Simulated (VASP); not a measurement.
# Ti (I4/mmm) in VASP: further runs

The runs below take Ti through single point, with r2SCAN.

Program: VASP 6.6.1. These are calculated values, not measurements. Logs are shortened: lines on timing, memory, paths and dates and some standing lists are left out, and cuts for length are marked.

### Step 1. The cell of the first run

The structure is tetragonal, space group I4/mmm (No. 139). The conventional cell has a = 3.227 Å, b = 3.227 Å, c = 3.349 Å, α = 90.00°, β = 90.00°, γ = 90.00°. Within 3.7 Å of Ti (site symmetry 4/mmm) lie 14 Ti at 2.83 to 3.35 Å.

### Step 2. Single point, r2SCAN (uniaxial strain along c: +3.0 %)

Contents of POSCAR:

```
Ti
1.0
    3.2274013230      0.0000000000      0.0000000000
    0.0000000000      3.2274013230      0.0000000000
    0.0000000000      0.0000000000      3.3493434385
Ti
2
Direct
    0.0000000000      0.0000000000      0.0000000000
    0.5000000000      0.5000000000      0.5000000000
```

Contents of INCAR.step1:

```
  ALGO = Normal
  EDIFF = 1E-4
  ENCUT = 520
  GGA = PE
  ISMEAR = 0
  LASPH = True
  LCHARG = False
  LREAL = False
  LWAVE = True
  NBANDS = 19
  NELM = 100
  PREC = Accurate
  SIGMA = 0.1
```

Contents of INCAR.step2:

```
  ALGO = Normal
  EDIFF = 1E-6
  ENCUT = 520
  ISIF = 2
  ISMEAR = 0
  ISTART = 1
  LASPH = True
  LCHARG = True
  LELF = True
  LMIXTAU = True
  LREAL = False
  LVHAR = True
  LWAVE = False
  METAGGA = R2SCAN
  NBANDS = 19
  NELM = 100
  PREC = Accurate
  SIGMA = 0.1
```

Contents of KPOINTS:

```
k-points
0
Gamma
  16 16 16
```

Potentials or basis: VASP PAW PBE potentials, release 64 (Ti_sv).

Started as:

```sh
$ cat potpaw_PBE.64/Ti_sv/POTCAR > POTCAR
$ cp INCAR.step1 INCAR
$ mpirun -np 1 vasp_std > vasp.out
$ cp INCAR.step2 INCAR
$ mpirun -np 1 vasp_std > vasp.out
```

OUTCAR:

```text
EDIFF = 1E-6
   ENCUT = 520
   ISIF = 2
   ISMEAR = 0
   ISTART = 1
   LASPH = True
   LREAL = False
   METAGGA = R2SCAN
   NELM = 100
   PREC = Accurate

 ion  position               nearest neighbor table
   1  0.000  0.000  0.000-   2 2.83   2 2.83   2 2.83   2 2.83   2 2.83   2 2.83   2 2.83   2 2.83

   2  0.500  0.500  0.500-   1 2.83   1 2.83   1 2.83   1 2.83   1 2.83   1 2.83   1 2.83   1 2.83

  LATTYP: Found a simple tetragonal cell.
 ALAT       =     3.2274013230
 C/A-ratio  =     1.0377833753

  Lattice vectors:

 A1 = (   3.2274013230,   0.0000000000,   0.0000000000)
 A2 = (   0.0000000000,   3.2274013230,   0.0000000000)
 A3 = (   0.0000000000,   0.0000000000,   3.3493434385)

Analysis of symmetry for initial positions (statically):
=====================================================================
 Subroutine PRICEL returns following result:

  LATTYP: Found a body centered tetragonal cell.
 ALAT       =     3.2274013230
 C/A-ratio  =     1.0377833753

  Lattice vectors:

 A1 = (  -1.6137006615,  -1.6137006615,  -1.6746717193)
 A2 = (   1.6137006615,   1.6137006615,  -1.6746717192)
 A3 = (   1.6137006615,  -1.6137006615,   1.6746717193)

   2 primitive cells build up your supercell.

 Routine SETGRP: Setting up the symmetry group for a
 simple tetragonal supercell.

 Subroutine GETGRP returns: Found 16 space group operations
 (whereof 16 operations were pure point group operations)
 out of a pool of 16 trial point group operations.

The static configuration has the point symmetry D_4h.

Analysis of symmetry for dynamics (positions and initial velocities):
=====================================================================
 Subroutine PRICEL returns following result:

  LATTYP: Found a body centered tetragonal cell.
 ALAT       =     3.2274013230
 C/A-ratio  =     1.0377833753

  Lattice vectors:

 A1 = (  -1.6137006615,  -1.6137006615,  -1.6746717193)
 A2 = (   1.6137006615,   1.6137006615,  -1.6746717192)
 A3 = (   1.6137006615,  -1.6137006615,   1.6746717193)

   2 primitive cells build up your supercell.

 Routine SETGRP: Setting up the symmetry group for a
 simple tetragonal supercell.

 Subroutine GETGRP returns: Found 16 space group operations
 (whereof 16 operations were pure point group operations)
 out of a pool of 16 trial point group operations.

The dynamic configuration has the point symmetry D_4h.

 Subroutine INISYM returns: Found 16 space group operations
 (whereof 16 operations are pure point group operations),
 and found     2 'primitive' translations

----------------------------------------------------------------------------------------

                                     Primitive cell

  volume of cell :      17.4436

  direct lattice vectors                    reciprocal lattice vectors
    -1.613700662 -1.613700662 -1.674671719     0.000000000 -0.309846809 -0.298565978
     1.613700662  1.613700662 -1.674671719     0.309846809  0.000000000 -0.298565978
     1.613700662 -1.613700662  1.674671719     0.309846809 -0.309846809  0.000000000

  length of vectors
     2.830650988  2.830650988  2.830650988     0.430286751  0.430286751  0.438189559

  position of ions in fractional coordinates (direct lattice)
     0.000000000  0.000000000  0.000000000

  ion indices of the primitive-cell ions
   primitive index   ion index
                 1           1

----------------------------------------------------------------------------------------

 KPOINTS: k-points

Automatic generation of k-mesh.
 Grid dimensions read from file:
 generate k-points for:   16   16   16

 Generating k-lattice:

  Cartesian coordinates                     Fractional coordinates (reciprocal lattice)
     0.019365426  0.000000000  0.000000000     0.062500000  0.000000000  0.000000000
     0.000000000  0.019365426  0.000000000     0.000000000  0.062500000  0.000000000
     0.000000000  0.000000000  0.018660374     0.000000000  0.000000000  0.062500000

  Length of vectors
     0.019365426  0.019365426  0.018660374

  Shift w.r.t. Gamma in fractional coordinates (k-lattice)
     0.000000000  0.000000000  0.000000000

 Subroutine IBZKPT returns following result:
 ===========================================

 Found    405 irreducible k-points:

 Following reciprocal coordinates:
            Coordinates               Weight
  0.000000  0.000000  0.000000      1.000000
  0.062500  0.000000  0.000000      4.000000
  0.125000  0.000000  0.000000      4.000000
  0.187500  0.000000  0.000000      4.000000
  0.250000  0.000000  0.000000      4.000000
  0.312500  0.000000  0.000000      4.000000
[... 16 lines left out ...]
  0.437500  0.125000  0.000000      8.000000
  0.500000  0.125000  0.000000      4.000000
 [... further k-points ...]
   k-points           NKPTS =    405   k-points in BZ     NKDIM =    405   number of bands    NBANDS=     19
   number of dos      NEDOS =    301   number of ions     NIONS =      2
   total plane-waves  NPLWV =  16128
   dimension x,y,z NGX =    24 NGY =   24 NGZ =   28
   dimension x,y,z NGXF=    48 NGYF=   48 NGZF=   56
   ions per type =               2
   NGX,Y,Z   is equivalent  to a cutoff of  12.36, 12.36, 13.90 a.u.
   NGXF,Y,Z  is equivalent  to a cutoff of  24.73, 24.73, 27.80 a.u.
 SYSTEM =  unknown system
   PREC   = accura    normal or accurate (medium, high low for compatibility)
   ISTART =      1    job   : 0-new  1-cont  2-samecut
   ICHARG =      0    charge: 1-file 2-atom 10-const
   ISPIN  =      1    spin polarized calculation?
   LNONCOLLINEAR =      F non collinear calculations
   LSORBIT =      F    spin-orbit coupling
   LASPH  =      T    aspherical Exc in radial PAW
   ENCUT  =  520.0 eV  38.22 Ry    6.18 a.u.   6.00  6.00  6.23*2*pi/ulx,y,z
   NELM   =    100;   NELMIN=  2; NELMDL=  0     # of ELM steps
   EDIFF  = 0.1E-05   stopping-criterion for ELM
   LREAL  =      F    real-space projection
   EDIFFG = 0.1E-04   stopping-criterion for IOM
   NSW    =      0    number of steps for IOM
   IBRION =     -1    ionic relax: 0-MD 1-quasi-New 2-CG
   NFREE  =      0    steps in history (QN), initial steepest desc. (CG)
   ISIF   =      2    stress and relaxation
   ISYM   =      2    0-nonsym 1-usesym 2-fastsym
   POTIM  = 0.5000    time-step for ionic-motion
   TEBEG  =    0.0;   TEEND  =   0.0 temperature during run
   PSTRESS=    0.0 pullay stress
   NELECT =      24.0000    total number of electrons
   NUPDOWN=      -1.0000    fix difference up-down
   EMIN   =  10.00;   EMAX   =-10.00  energy-range for DOS
   EFERMI =   0.00;   METHOD = LEGACY
   ISMEAR =     0;   SIGMA  =   0.10  broadening in eV -4-tet -1-fermi 0-gaus
   EFERMI_NEDOS =   21; number of points for ismear=-14 and -15
   IALGO  =     38    algorithm
   IMIX   =      4    mixing-type and parameters
     AMIX     =   0.40;   BMIX     =  1.00
     AMIX_MAG =   1.60;   BMIX_MAG =  1.00
  volume/ion in A,a.u.               =      17.44       117.72
  Fermi-wavevector in a.u.,A,eV,Ry     =   1.445185  2.731003 28.416570  2.088559
  Thomas-Fermi vector in A             =   2.563395
   LORBIT       =      0    0 simple, 1 ext, 2 COOP (PROOUT), +10 PAW based schemes
   METAGGA = R2SCAN    functional components
   LHFCALC =     F    Hartree Fock is set to
   AEXX    =    0.0000 exact exchange contribution
   IVDW    =     0    specifies the selected vdW correction
   LEPSILON=     F    determine dielectric tensor
   LRPA    =     F    only Hartree local field effects (RPA)
 non-spin polarized calculation
 Gauss-broadening in eV      SIGMA  =   0.10
  energy-cutoff  :      520.00
  volume of cell :       34.89
 maximum number of plane-waves:       958
   NGX = 13   NGY = 13   NGZ = 13

 number of electron      24.0000006 magnetization

 Free energy of the ion-electron system (eV)
  ---------------------------------------------------
  ext. energy  EPLUGINS =         0.00000000
  ---------------------------------------------------
  free energy    TOTEN  =       -25.64071606 eV

  energy without entropy =      -25.61829374  energy(sigma->0) =      -25.62950490

 E-fermi :   8.0794     XC(G=0): -12.3779

 val. band max:        8.0775113346   @ k =   0.3750   0.3750   0.1875
 cond. band min:       8.0830522126   @ k =   0.3125   0.0625   0.4375
 fundamental gap:      0.0055408780
 Fermi energy:         8.0793941894

 k-point     1 :       0.0000    0.0000    0.0000
  band No.  band energies     occupation
      1     -50.8489      2.00000
      2     -50.6222      2.00000
      3     -26.1529      2.00000
      4     -26.1047      2.00000
      5     -26.1047      2.00000
      6     -25.6579      2.00000
[... 11 lines left out ...]
     18      12.1898      0.00000
     19      12.1898      0.00000

 k-point     2 :       0.0625    0.0000    0.0000
  band No.  band energies     occupation
      1     -50.8463      2.00000
      2     -50.6239      2.00000
      3     -26.1478      2.00000
      4     -26.1059      2.00000
      5     -26.1000      2.00000
      6     -25.6680      2.00000
[... 11 lines left out ...]
     18      12.0261      0.00000
     19      12.1564      0.00000

 k-point     3 :       0.1250    0.0000    0.0000
  band No.  band energies     occupation
      1     -50.8386      2.00000
      2     -50.6290      2.00000
      3     -26.1327      2.00000
      4     -26.1091      2.00000
      5     -26.0863      2.00000
      6     -25.6972      2.00000
[... 11 lines left out ...]
     18      11.6950      0.00000
     19      12.0582      0.00000

 k-point     4 :       0.1875    0.0000    0.0000
  band No.  band energies     occupation
      1     -50.8263      2.00000
      2     -50.6376      2.00000
      3     -26.1123      2.00000
      4     -26.1082      2.00000
      5     -26.0641      2.00000
      6     -25.7425      2.00000
[... 407 lines left out ...]
     18      11.5577      0.00000
     19      11.6391      0.00000

 k-point    23 :       0.4375    0.1250    0.0000
  band No.  band energies     occupation
      1     -50.7429      2.00000
      2     -50.7019      2.00000
      3     -26.1363      2.00000
      4     -26.0577      2.00000
      5     -25.9378      2.00000
      6     -25.8569      2.00000
[... 11 lines left out ...]
     18      11.3610      0.00000
     19      11.7520      0.00000

 k-point    24 :       0.5000    0.1250    0.0000
  band No.  band energies     occupation
      1     -50.7219      2.00000
      2     -50.7219      2.00000
      3     -26.1031      2.00000
      4     -26.1031      2.00000
      5     -25.8924      2.00000
      6     -25.8924      2.00000
[... 11 lines left out ...]
     18      11.0673      0.00000
     19      12.0008      0.00000

 [... further k-points ...]

------------------------ aborting loop because EDIFF is reached ----------------------------------------

  FORCE on cell =-STRESS in cart. coord.  units (eV):
  Direction    XX          YY          ZZ          XY          YZ          ZX
  --------------------------------------------------------------------------------------
  -------------------------------------------------------------------------------------
  Total       -0.3444438     -0.3444438     -0.0592043      0.0000000     -0.0000000      0.0000000
  in kB      -15.8184304    -15.8184304     -2.7189334      0.0000000     -0.0000000      0.0000000
  external PRESSURE =     -11.4519314 kB  Pullay stress =       0.0000000 kB

 VOLUME and BASIS-vectors are now :
 -----------------------------------------------------------------------------
  energy-cutoff  :      520.00
  volume of cell :       34.89
      direct lattice vectors                 reciprocal lattice vectors
     3.227401323  0.000000000  0.000000000     0.309846809  0.000000000  0.000000000
     0.000000000  3.227401323  0.000000000     0.000000000  0.309846809  0.000000000
     0.000000000  0.000000000  3.349343439     0.000000000  0.000000000  0.298565978

 POSITION                                       TOTAL-FORCE (eV/Angst)
 -----------------------------------------------------------------------------------
      0.00000      0.00000      0.00000        -0.000000     -0.000000      0.000000
      1.61370      1.61370      1.67467         0.000000      0.000000     -0.000000
 -----------------------------------------------------------------------------------
    total drift:                                0.000000      0.000000     -0.000000

  FREE ENERGIE OF THE ION-ELECTRON SYSTEM (eV)
  ---------------------------------------------------
  free  energy   TOTEN  =       -25.6407160605 eV

  energy  without entropy=      -25.6182937440  energy(sigma->0) =      -25.62950490
```

Wall time 6.1 min (1 thread of Intel Xeon Platinum 8488C (Sapphire Rapids), shared host); peak memory 0.32 GiB.

Results:

| Quantity | Value |
| --- | --- |
| Free energy | -25.6407 eV |
| Pressure | -1.1 GPa |
| Band gap on the k mesh | zero (bands 12 and 13 overlap by 1.74 eV) |

Stress tensor (GPa, compression positive):
```
-1.58  0.00  0.00
 0.00 -1.58  0.00
 0.00  0.00 -0.27
```

Levels at points of the mesh, in eV from the Fermi level:
| k point | band 10 | band 11 | band 12 | band 13 | band 14 | band 15 |
| --- | --- | --- | --- | --- | --- | --- |
| (0.00, 0.00, 0.00) | -2.30 | -2.21 | 1.04 | 1.04 | 1.33 | 2.73 |
| (0.50, 0.00, 0.00) | -2.83 | 0.06 | 0.06 | 1.21 | 1.21 | 1.48 |
| (0.50, 0.50, 0.00) | -2.57 | -0.56 | -0.56 | 1.12 | 1.12 | 3.12 |
| (0.00, 0.00, 0.50) | -3.03 | -0.05 | -0.05 | 1.51 | 1.51 | 1.51 |
| (0.50, 0.00, 0.50) | -2.58 | -0.21 | -0.21 | 0.86 | 0.86 | 2.75 |
| (0.50, 0.50, 0.50) | -0.76 | -0.63 | -0.63 | -0.63 | -0.63 | 3.25 |

Caveat: the cell differs from its parent crystal (uniaxial strain along c: +3.0 %); the PAW data sets were made with another functional, which shifts forces and pressure a little.

### Step 3. Single point, r2SCAN (uniaxial strain along c: +1.0 %, then relaxed in part)

Contents of POSCAR:

```
Ti
1.0
    3.2335834137      0.0000000000      0.0000000000
    0.0000000000      3.2335834137      0.0000000000
    0.0000000000      0.0000000000      3.2843076436
Ti
2
Direct
    0.0000000000      0.0000000000      0.0000000000
    0.5000000000      0.5000000000      0.5000000000
```

Contents of INCAR.step1:

```
  PREC = Accurate
  ENCUT = 520
  ISMEAR = 0
  SIGMA = 0.1
  LREAL = False
  LASPH = True
  NELM = 60
  NBANDS = 19
  GGA = PE
  ALGO = Normal
  EDIFF = 1E-4
  LWAVE = True
  LCHARG = False
```

Contents of INCAR.step2:

```
  PREC = Accurate
  ENCUT = 520
  EDIFF = 1E-7
  ISMEAR = 0
  SIGMA = 0.1
  LREAL = False
  LASPH = True
  NELM = 60
  ALGO = Normal
  ISIF = 2
  LWAVE = False
  LCHARG = True
  METAGGA = R2SCAN
  LMIXTAU = True
  LELF = True
  LVHAR = True
  NBANDS = 19
  ISTART = 1
```

Contents of KPOINTS:

```
Automatic mesh
0
Gamma
  16 16 16
```

Potentials or basis: VASP PAW PBE potentials, release 64 (Ti_sv).

Started as:

```sh
$ cat potpaw_PBE.64/Ti_sv/POTCAR > POTCAR
$ cp INCAR.step1 INCAR
$ mpirun -np 1 vasp_std > vasp.out
$ cp INCAR.step2 INCAR
$ mpirun -np 1 vasp_std > vasp.out
```

Run time: 9.7 min. Hardware: 1 thread of Intel Xeon Platinum 8259CL at 2.50GHz (Skylake/Cascade Lake), shared host; peak memory 0.31 GiB.

Results (log left out):

```yaml
Free_energy: -25.6383 eV
Pressure: 0.6 GPa
Band_gap_on_the_k_mesh: zero (bands 12 and 13 overlap by 1.77 eV)
```

Stress tensor (GPa, compression positive):
```
0.41 0.00 0.00
0.00 0.41 0.00
0.00 0.00 0.95
```

Levels at points of the mesh, in eV from the Fermi level:
```
           k point  band 8  band 9  band 10  band 11  band 12  band 13  band 14  band 15  band 16  band 17
(0.00, 0.00, 0.00)  -33.68   -6.36    -2.33    -2.29     1.11     1.11     1.24     2.88     3.03     4.17
(0.50, 0.00, 0.00)  -33.91   -2.87    -2.87     0.03     0.03     1.35     1.35     1.46     1.46     2.55
(0.50, 0.50, 0.00)  -33.69   -2.61    -2.61    -0.44    -0.44     1.07     1.07     3.06     3.06     3.36
(0.00, 0.00, 0.50)  -33.91   -2.96    -2.96    -0.02    -0.02     1.48     1.48     1.48     1.48     2.61
(0.50, 0.00, 0.50)  -33.68   -2.61    -2.61    -0.29    -0.29     0.96     0.96     2.91     2.91     3.32
(0.50, 0.50, 0.50)  -34.03   -0.71    -0.71    -0.66    -0.66    -0.66    -0.66     3.36     3.36     3.42
```

Caveat: the cell differs from its parent crystal (uniaxial strain along c: +1.0 %, then relaxed in part); the PAW data sets were made with another functional, which shifts forces and pressure a little.

### Step 4. Single point, r2SCAN (uniaxial strain along c: -1.0 %, then relaxed in part)

Contents of POSCAR:

```
Ti
1.0
    3.2719333895      0.0000000000      0.0000000000
    0.0000000000      3.2719333895      0.0000000000
    0.0000000000      0.0000000000      3.2192718486
Ti
2
Direct
    0.0000000000      0.0000000000      0.0000000000
    0.5000000000      0.5000000000      0.5000000000
```

Contents of INCAR.step1:

```
SYSTEM = Ti
  PREC = Accurate
  ENCUT = 520
  ISMEAR = 0
  SIGMA = 0.1
  LREAL = .FALSE.
  LASPH = .TRUE.
  NELM = 80
  NBANDS = 19
  GGA = PE
  ALGO = Normal
  EDIFF = 1E-4
  LWAVE = .TRUE.
  LCHARG = .FALSE.
```

Contents of INCAR.step2:

```
SYSTEM = Ti
  PREC = Accurate
  ENCUT = 520
  EDIFF = 1E-6
  ISMEAR = 0
  SIGMA = 0.1
  LREAL = .FALSE.
  LASPH = .TRUE.
  NELM = 80
  ALGO = Normal
  ISIF = 2
  LWAVE = .FALSE.
  LCHARG = .TRUE.
  METAGGA = R2SCAN
  LMIXTAU = .TRUE.
  LELF = .TRUE.
  LVHAR = .TRUE.
  NBANDS = 19
  ISTART = 1
```

Contents of KPOINTS:

```
Automatic mesh
0
G
  16 16 16
  0 0 0
```

Started as:

```sh
$ cat potpaw_PBE.64/Ti_sv/POTCAR > POTCAR
$ cp INCAR.step1 INCAR
$ mpirun -np 1 vasp_std > vasp.out
$ cp INCAR.step2 INCAR
$ mpirun -np 1 vasp_std > vasp.out
```

Wall time 9.7 min (1 thread of Intel Xeon Platinum 8259CL at 2.50GHz (Skylake/Cascade Lake), shared host); peak memory 0.31 GiB.

It converged, with:

```yaml
Free_energy: -25.6388 eV
Pressure: 0.1 GPa
Band_gap_on_the_k_mesh: zero (bands 12 and 13 overlap by 1.79 eV)
```

Stress tensor (GPa, compression positive):
```
 0.37  0.00  0.00
 0.00  0.37  0.00
 0.00  0.00 -0.31
```

Levels at points of the mesh, in eV from the Fermi level:
```tsv
k point	band 8	band 9	band 10	band 11	band 12	band 13	band 14	band 15	band 16	band 17
(0.00, 0.00, 0.00)	-33.69	-6.36	-2.32	-2.28	1.06	1.19	1.19	2.87	3.02	4.16
(0.50, 0.00, 0.00)	-33.92	-2.93	-2.93	0.00	0.00	1.39	1.39	1.51	1.51	2.58
(0.50, 0.50, 0.00)	-33.69	-2.60	-2.60	-0.24	-0.24	0.90	0.90	2.86	2.86	3.28
(0.00, 0.00, 0.50)	-33.92	-2.84	-2.84	0.06	0.06	1.37	1.37	1.37	1.37	2.52
(0.50, 0.00, 0.50)	-33.70	-2.60	-2.60	-0.39	-0.39	1.02	1.02	2.99	2.99	3.34
(0.50, 0.50, 0.50)	-34.04	-0.69	-0.69	-0.69	-0.69	-0.63	-0.63	3.35	3.35	3.40
```

Caveat: the cell differs from its parent crystal (uniaxial strain along c: -1.0 %, then relaxed in part); the PAW data sets were made with another functional, which shifts forces and pressure a little.

### Step 5. Summary

```csv
cell,gap on the mesh (eV),pressure (GPa)
"a = 3.227, b = 3.227, c = 3.349 Å, 2 atoms",none,-1.1
"a = 3.234, b = 3.234, c = 3.284 Å, 2 atoms",none,0.6
"a = 3.272, b = 3.272, c = 3.219 Å, 2 atoms",none,0.1
```

Alike in all rows: task single point; level r2SCAN; potentials or basis VASP PAW PBE potentials, release 64 (Ti_sv); no spin polarisation; k mesh 16 × 16 × 16; cutoff (eV) 520; smearing gaussian 0.1 eV.

Caveats: the PAW data sets were made with another functional, which shifts forces and pressure a little.

Total energies depend on the potentials used, so only differences within one code and one set of settings carry meaning.
